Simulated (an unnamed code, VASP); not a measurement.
# Two plane-wave programs on Hf3B

```
Hf B
1.0
     5.75082    0.00000    0.00000
    -2.87541    4.98036    0.00000
     0.00000    0.00000    4.61592
Hf B
6 2
Cartesian
  2.8754 3.3169 1.1540
  -1.4348 4.1486 3.4619
  1.4406 0.8317 1.1540
  0.0000 1.6634 3.4619
  4.3102 0.8317 1.1540
  1.4348 4.1486 3.4619
  0.0000 3.3202 1.1540
  2.8754 1.6601 3.4619
```

Alike in both runs: task relaxation of cell and atoms; functional PBE; k mesh 6 × 6 × 4; occupations gaussian, width 0.1 eV; no spin polarisation.

|  | VASP | unnamed code |
| --- | --- | --- |
| version | VASP 6.6.1 | unnamed code |
| potentials or method | VASP PAW PBE potentials, release 64 (Hf_pv, B) | scalar-relativistic, plane waves, PAW |
| plane-wave cutoff (eV) | 600 | 420 |
| valence electrons in the cell | 66 | 162 |

```tsv
	VASP	unnamed code	unnamed code less VASP
gap on the k mesh at the Fermi level, each at its own relaxed structure (eV)	none	none	-
relaxed volume (Å³/atom)	17.54	17.63	+0.084
relaxed length of the cell vector where the two differ most in proportion (Å)	5.845	5.872	+0.0274
```

A gap of «none» marks a metal or a gap that the smearing closes. VASP's potentials hold 66 valence electrons a cell and the unnamed code's 162, so a difference there can come from the potentials and not from the codes.

Neither program's run includes spin-orbit coupling.

How long it took:

|  | VASP | unnamed code |
| --- | --- | --- |
| wall time | not given | 198 s |
| run on | 1 core | 1 thread |
| processor | Intel Xeon Platinum 8488C (Sapphire Rapids) | not recorded |
| launch command | `mpirun -np 1 vasp_std > vasp.out` | `dft run input.yaml --threads 1 --pin off --max-ram 2560MiB --backend cpu --events-out ev --progress --plain --runs-dir out` |

Each run was timed once on a shared host, so it is rough. The unnamed code's time covers its whole relaxation, of 6 steps. The unnamed code was a development build. These times show the scale of the cost.
